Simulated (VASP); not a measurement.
# Si4O in VASP: single point with PBE+D3(BJ)

Aim: the single point of Si4O with PBE+D3(BJ).

All numbers are computed with VASP 6.6.1; they aren't measurements. Logs are shortened: lines on timing, memory, paths and dates and some standing lists are left out, and cuts for length are marked.

## Step 1: The cell of the first run

The cell holds a slab with vacuum, 5 atoms: a = 3.833 Å, b = 3.833 Å, c = 21.203 Å, α = 90.00°, β = 90.00°, γ = 90.00°.

## Step 2: Single point, PBE+D3(BJ), collinear spin, ferromagnetic start

INCAR reads:

```
SYSTEM = Si4O
PREC = Accurate ; ENCUT = 640
EDIFF = 1E-6 ; ISMEAR = 0
SIGMA = 0.05 ; LREAL = .False.
LASPH = .True. ; NELM = 300
ALGO = Normal ; ISIF = 2
LWAVE = .False. ; LCHARG = .False.
ISPIN = 2 ; MAGMOM = 0 0 0 0 2
LORBIT = 11 ; LDIPOL = .True.
IDIPOL = 3 ; DIPOL = 0.5 0.5 0.329
GGA = PE ; IVDW = 12
NBANDS = 23 ; GGA_COMPAT = .False.
NELMDL = -8 ; AMIX = 0.1
BMIX = 1E-4 ; AMIX_MAG = 0.4
BMIX_MAG = 1E-4 ; KPAR = 4
```

KPOINTS reads:

```
regular mesh
0
Gamma
  7 7 1
  0 0 0
```

POSCAR reads:

```
Si4O
1.0
    3.8333442603      0.0000000000      0.0000000000
    0.0000000000      3.8333442603      0.0000000000
    0.0000000000      0.0000000000     21.2034818054
Si O
4 1
Direct
    0.0000000000      0.5000000000      0.1886482624
    0.0000000000      0.0000000000      0.2525666261
    0.5000000000      0.0000000000      0.3191936744
    0.5000000000      0.5000000000      0.3821769405
    0.8750000000      1.0000000000      0.5000821046
```

Potentials or basis: VASP PAW PBE potentials, release 64 (Si, O).

The run is started by

```bash
cat potpaw_PBE.64/Si/POTCAR potpaw_PBE.64/O/POTCAR > POTCAR
mpirun -np 4 vasp_std > vasp.out
```

OUTCAR:

```text
SYSTEM = Si4O
   PREC = Accurate
   ENCUT = 640
   EDIFF = 1E-6
   ISMEAR = 0
   LREAL = .False.
   LASPH = .True.
   NELM = 300
   ISIF = 2
   ISPIN = 2
   LORBIT = 11
   GGA = PE
   IVDW = 12
   NELMDL = -8
   AMIX = 0.1
   AMIX_MAG = 0.4
 IVDW          = 12

 ion  position               nearest neighbor table
   1  0.000  0.500  0.189-   2 2.35   2 2.35
   2  0.000  0.000  0.253-   1 2.35   1 2.35   3 2.38   3 2.38
   3  0.500  0.000  0.319-   4 2.34   4 2.34   2 2.38   2 2.38
   4  0.500  0.500  0.382-   3 2.34   3 2.34
   5  0.875  0.000  0.500-

  LATTYP: Found a simple tetragonal cell.
 ALAT       =     3.8333442603
 C/A-ratio  =     5.5313273125

  Lattice vectors:

 A1 = (   3.8333442603,   0.0000000000,   0.0000000000)
 A2 = (   0.0000000000,   3.8333442603,   0.0000000000)
 A3 = (   0.0000000000,   0.0000000000,  21.2034818054)

Analysis of symmetry for initial positions (statically):
=====================================================================
 Subroutine PRICEL returns:
 Original cell was already a primitive cell.

 Routine SETGRP: Setting up the symmetry group for a
 simple tetragonal supercell.

 Subroutine GETGRP returns: Found  2 space group operations
 (whereof  2 operations were pure point group operations)
 out of a pool of 16 trial point group operations.

The static configuration has the point symmetry C_1h.

Analysis of symmetry for dynamics (positions and initial velocities):
=====================================================================
 Subroutine PRICEL returns:
 Original cell was already a primitive cell.

 Routine SETGRP: Setting up the symmetry group for a
 simple tetragonal supercell.

 Subroutine GETGRP returns: Found  2 space group operations
 (whereof  2 operations were pure point group operations)
 out of a pool of 16 trial point group operations.

The dynamic configuration has the point symmetry C_1h.

Analysis of structural, dynamic, and magnetic symmetry:
=====================================================================
 Subroutine PRICEL returns:
 Original cell was already a primitive cell.

 Routine SETGRP: Setting up the symmetry group for a
 simple tetragonal supercell.

 Subroutine GETGRP returns: Found  2 space group operations
 (whereof  2 operations were pure point group operations)
 out of a pool of 16 trial point group operations.

The overall configuration has the point symmetry C_1h.

 Subroutine INISYM returns: Found  2 space group operations
 (whereof  2 operations are pure point group operations),
 and found     1 'primitive' translations

----------------------------------------------------------------------------------------

                                     Primitive cell

  volume of cell :     311.5752

  direct lattice vectors                    reciprocal lattice vectors
     3.833344260  0.000000000  0.000000000     0.260868822  0.000000000  0.000000000
     0.000000000  3.833344260  0.000000000     0.000000000  0.260868822  0.000000000
     0.000000000  0.000000000 21.203481805     0.000000000  0.000000000  0.047162066

  length of vectors
     3.833344260  3.833344260 21.203481805     0.260868822  0.260868822  0.047162066

  position of ions in fractional coordinates (direct lattice)
     0.000000000  0.500000000  0.188648262
     0.000000000  0.000000000  0.252566626
     0.500000000  0.000000000  0.319193674
     0.500000000  0.500000000  0.382176941
     0.875000000  0.000000000  0.500082105

  ion indices of the primitive-cell ions
   primitive index   ion index
                 1           1
                 2           2
                 3           3
                 4           4
                 5           5

----------------------------------------------------------------------------------------

 KPOINTS: regular mesh

Automatic generation of k-mesh.
 Grid dimensions read from file:
 generate k-points for:    7    7    1

 Generating k-lattice:

  Cartesian coordinates                     Fractional coordinates (reciprocal lattice)
     0.037266975  0.000000000  0.000000000     0.142857143  0.000000000  0.000000000
     0.000000000  0.037266975  0.000000000     0.000000000  0.142857143  0.000000000
     0.000000000  0.000000000  0.047162066     0.000000000  0.000000000  1.000000000

  Length of vectors
     0.037266975  0.037266975  0.047162066

  Shift w.r.t. Gamma in fractional coordinates (k-lattice)
     0.000000000  0.000000000  0.000000000

 Subroutine IBZKPT returns following result:
 ===========================================

 Found     16 irreducible k-points:

 Following reciprocal coordinates:
            Coordinates               Weight
  0.000000  0.000000  0.000000      1.000000
  0.142857  0.000000  0.000000      2.000000
  0.000000  0.142857  0.000000      2.000000
  0.285714  0.000000  0.000000      2.000000
  0.000000  0.285714  0.000000      2.000000
  0.428571  0.000000  0.000000      2.000000
[... 8 lines left out ...]
 -0.285714  0.428571  0.000000      4.000000
  0.428571  0.428571  0.000000      4.000000
   k-points           NKPTS =     16   k-points in BZ     NKDIM =     16   number of bands    NBANDS=     23
   number of dos      NEDOS =    301   number of ions     NIONS =      5
   total plane-waves  NPLWV = 184320
   dimension x,y,z NGX =    32 NGY =   32 NGZ =  180
   dimension x,y,z NGXF=    64 NGYF=   64 NGZF=  360
   ions per type =               4   1
   NGX,Y,Z   is equivalent  to a cutoff of  13.88, 13.88, 14.11 a.u.
   NGXF,Y,Z  is equivalent  to a cutoff of  27.76, 27.76, 28.23 a.u.
 SYSTEM =  Si4O
   PREC   = accura    normal or accurate (medium, high low for compatibility)
   ISTART =      0    job   : 0-new  1-cont  2-samecut
   ICHARG =      2    charge: 1-file 2-atom 10-const
   ISPIN  =      2    spin polarized calculation?
   LNONCOLLINEAR =      F non collinear calculations
   LSORBIT =      F    spin-orbit coupling
   LASPH  =      T    aspherical Exc in radial PAW
   ENCUT  =  640.0 eV  47.04 Ry    6.86 a.u.   7.91  7.91 43.74*2*pi/ulx,y,z
   NELM   =    300;   NELMIN=  2; NELMDL= -8     # of ELM steps
   EDIFF  = 0.1E-05   stopping-criterion for ELM
   LREAL  =      F    real-space projection
   EDIFFG = 0.1E-04   stopping-criterion for IOM
   NSW    =      0    number of steps for IOM
   IBRION =     -1    ionic relax: 0-MD 1-quasi-New 2-CG
   NFREE  =      0    steps in history (QN), initial steepest desc. (CG)
   ISIF   =      2    stress and relaxation
   ISYM   =      2    0-nonsym 1-usesym 2-fastsym
   POTIM  = 0.5000    time-step for ionic-motion
   TEBEG  =    0.0;   TEEND  =   0.0 temperature during run
   PSTRESS=    0.0 pullay stress
   NELECT =      22.0000    total number of electrons
   NUPDOWN=      -1.0000    fix difference up-down
   EMIN   =  10.00;   EMAX   =-10.00  energy-range for DOS
   EFERMI =   0.00;   METHOD = LEGACY
   ISMEAR =     0;   SIGMA  =   0.05  broadening in eV -4-tet -1-fermi 0-gaus
   EFERMI_NEDOS =   21; number of points for ismear=-14 and -15
   IALGO  =     38    algorithm
   IMIX   =      4    mixing-type and parameters
     AMIX     =   0.10;   BMIX     =  0.00
     AMIX_MAG =   0.40;   BMIX_MAG =  0.00
  volume/ion in A,a.u.               =      62.32       420.52
  Fermi-wavevector in a.u.,A,eV,Ry     =   0.676646  1.278675  6.229423  0.457850
  Thomas-Fermi vector in A             =   1.754020
   LORBIT       =     11    0 simple, 1 ext, 2 COOP (PROOUT), +10 PAW based schemes
   GGA     = PE    functional components
   LHFCALC =     F    Hartree Fock is set to
   AEXX    =    0.0000 exact exchange contribution
   IVDW    =    12    specifies the selected vdW correction
   LEPSILON=     F    determine dielectric tensor
   LRPA    =     F    only Hartree local field effects (RPA)
 spin polarized calculation
 Gauss-broadening in eV      SIGMA  =   0.05
  energy-cutoff  :      640.00
  volume of cell :      311.58
 maximum number of plane-waves:     11490
   NGX = 15   NGY = 15   NGZ = 87

 dipolmoment           0.000000      0.000000     -0.076164 electrons x Angstroem

 number of electron      22.0000004 magnetization       2.1345909

 dipolmoment           0.000000      0.000000      0.165162 electrons x Angstroem

 Free energy of the ion-electron system (eV)
  ---------------------------------------------------
  ext. energy  EPLUGINS =         0.00000000
  ---------------------------------------------------
  free energy    TOTEN  =       -20.20288753 eV

  energy without entropy =      -20.19017784  energy(sigma->0) =      -20.19653268

 E-fermi :  -3.0065     XC(G=0):  -3.8049

 val. band max:       -3.0085954065   @ k =   0.2857   0.2857   0.0000
 cond. band min:      -3.0061388729   @ k =   0.2857   0.1429   0.0000
 fundamental gap:      0.0024565336
 Fermi energy:        -3.0065387522

 spin component 1

 k-point     1 :       0.0000    0.0000    0.0000
  band No.  band energies     occupation
      1     -20.7042      1.00000
      2     -13.9205      1.00000
      3     -11.7785      1.00000
      4      -8.4521      1.00000
      5      -6.0366      1.00000
      6      -5.7060      1.00000
[... 15 lines left out ...]
     22       3.7287      0.00000
     23       4.4986      0.00000

 k-point     2 :       0.1429    0.0000    0.0000
  band No.  band energies     occupation
      1     -20.6996      1.00000
      2     -13.7598      1.00000
      3     -11.7286      1.00000
      4      -8.3588      1.00000
      5      -6.1524      1.00000
      6      -5.8319      1.00000
[... 15 lines left out ...]
     22       3.8683      0.00000
     23       3.9656      0.00000
[... 336 lines left out ...]
     22       4.6816      0.00000
     23       5.5446      0.00000

 k-point    16 :       0.4286    0.4286    0.0000
  band No.  band energies     occupation
      1     -20.6593      1.00000
      2     -11.1586      1.00000
      3     -10.3505      1.00000
      4      -9.5871      1.00000
      5      -9.1321      1.00000
      6      -6.2532      1.00000
[... 15 lines left out ...]
     22       5.6832      0.00000
     23       6.1427      0.00000
 Fermi energy:        -3.0065387522

 spin component 2

 k-point     1 :       0.0000    0.0000    0.0000
  band No.  band energies     occupation
      1     -17.7363      1.00000
      2     -13.8640      1.00000
      3     -11.7013      1.00000
      4      -8.3514      1.00000
      5      -4.9200      1.00000
      6      -4.6822      1.00000
[... 15 lines left out ...]
     22       3.9222      0.00000
     23       4.5895      0.00000

 k-point     2 :       0.1429    0.0000    0.0000
  band No.  band energies     occupation
      1     -17.7295      1.00000
      2     -13.7026      1.00000
      3     -11.6519      1.00000
      4      -8.2601      1.00000
      5      -5.9263      1.00000
      6      -4.8057      1.00000
[... 15 lines left out ...]
     22       3.9791      0.00000
     23       4.0868      0.00000
[... 336 lines left out ...]
     22       4.7416      0.00000
     23       5.6635      0.00000

 k-point    16 :       0.4286    0.4286    0.0000
  band No.  band energies     occupation
      1     -17.6700      1.00000
      2     -11.1116      1.00000
      3     -10.2900      1.00000
      4      -9.4784      1.00000
      5      -9.0657      1.00000
      6      -6.1521      1.00000
[... 15 lines left out ...]
     22       5.8050      0.00000
     23       6.2193      0.00000

------------------------ aborting loop because EDIFF is reached ----------------------------------------

 vacuum level on the upper side and lower side of the slab       (xc-potential included)         0.976        -1.015

 Edisp (eV)   -0.99244

 E8    (eV) :    -0.4234

  FORCE on cell =-STRESS in cart. coord.  units (eV):
  Direction    XX          YY          ZZ          XY          YZ          ZX
  --------------------------------------------------------------------------------------
  -------------------------------------------------------------------------------------
  Total      -4.33424    -1.63163    -1.91549     0.00000     0.00000    -0.38320
  in kB     -22.28748    -8.39014    -9.84979     0.00000     0.00000    -1.97049
  external pressure =      -13.51 kB  Pullay stress =        0.00 kB

 VOLUME and BASIS-vectors are now :
 -----------------------------------------------------------------------------
  energy-cutoff  :      640.00
  volume of cell :      311.58
      direct lattice vectors                 reciprocal lattice vectors
     3.833344260  0.000000000  0.000000000     0.260868822  0.000000000  0.000000000
     0.000000000  3.833344260  0.000000000     0.000000000  0.260868822  0.000000000
     0.000000000  0.000000000 21.203481805     0.000000000  0.000000000  0.047162066

 POSITION                                       TOTAL-FORCE (eV/Angst)
 -----------------------------------------------------------------------------------
      0.00000      1.91667      4.00000         0.035085      0.000000      0.076920
      0.00000      0.00000      5.35529        -0.024883      0.000000      0.105034
      1.91667      0.00000      6.76802         0.019849      0.000000     -0.092730
      1.91667      1.91667      8.10348         0.081161      0.000000      0.487200
      3.35418      0.00000     10.60348        -0.111212      0.000000     -0.576424
 -----------------------------------------------------------------------------------
    total drift:                                0.000354     -0.000000      0.005097

  FREE ENERGIE OF THE ION-ELECTRON SYSTEM (eV)
  ---------------------------------------------------
  free  energy   TOTEN  =       -21.1953280761 eV

  energy  without entropy=      -21.1826183815  energy(sigma->0) =      -21.18897323

 vacuum level on the upper side and lower side of the slab         4.342         2.303

 total charge

# of ion       s       p       d       tot
------------------------------------------
    1        0.863   0.721   0.000   1.584
    2        0.775   0.893   0.000   1.668
    3        0.776   0.896   0.000   1.672
    4        0.867   0.695   0.000   1.562
    5        1.617   2.954   0.000   4.571
--------------------------------------------------
tot          4.898   6.159   0.000  11.057

 magnetization (x)

# of ion       s       p       d       tot
------------------------------------------
    1        0.003   0.018   0.000   0.021
    2        0.002   0.005   0.000   0.007
    3        0.004   0.021   0.000   0.024
    4        0.025   0.063   0.000   0.088
    5        0.014   1.427   0.000   1.442
--------------------------------------------------
tot          0.048   1.534   0.000   1.582
```

Run time: 5.4 min. Hardware: 4 MPI ranks of Intel Xeon Platinum 8488C (Sapphire Rapids), shared host; peak memory 0.78 GiB.

What came out:

* Free energy: -21.1953 eV
* Largest force: 0.587 eV/Å
* Net moment: 2.13 μB per cell
* Site moments: Si +0.02, +0.01, +0.09 (each value once); O +1.44 μB
* Valence electrons inside the program's atomic spheres: Si 1.58, 1.67, 1.56 (each value once); O 4.57
* Dispersion energy per atom: -0.198 eV

Forces on the atoms (eV/Å):
```
Si   0.035  0.000  0.077
Si  -0.025  0.000  0.105
Si   0.020  0.000 -0.093
Si   0.081  0.000  0.487
O   -0.111  0.000 -0.576
```

Levels at points of the mesh, in eV from the Fermi level:
Spin up:
| k point | band 9 | band 10 | band 11 | band 12 | band 13 | band 14 | band 15 | band 16 |
| --- | --- | --- | --- | --- | --- | --- | --- | --- |
| (0.00, 0.00, 0.00) | -1.70 | -1.51 | -0.59 | 0.50 | 1.32 | 1.82 | 1.96 | 3.08 |
Spin down:
| k point | band 5 | band 6 | band 7 | band 8 | band 9 | band 10 | band 11 | band 12 | band 13 | band 14 |
| --- | --- | --- | --- | --- | --- | --- | --- | --- | --- | --- |
| (0.00, 0.00, 0.00) | -1.91 | -1.68 | -1.51 | -0.55 | -0.09 | 0.10 | 0.28 | 0.88 | 1.41 | 1.87 |
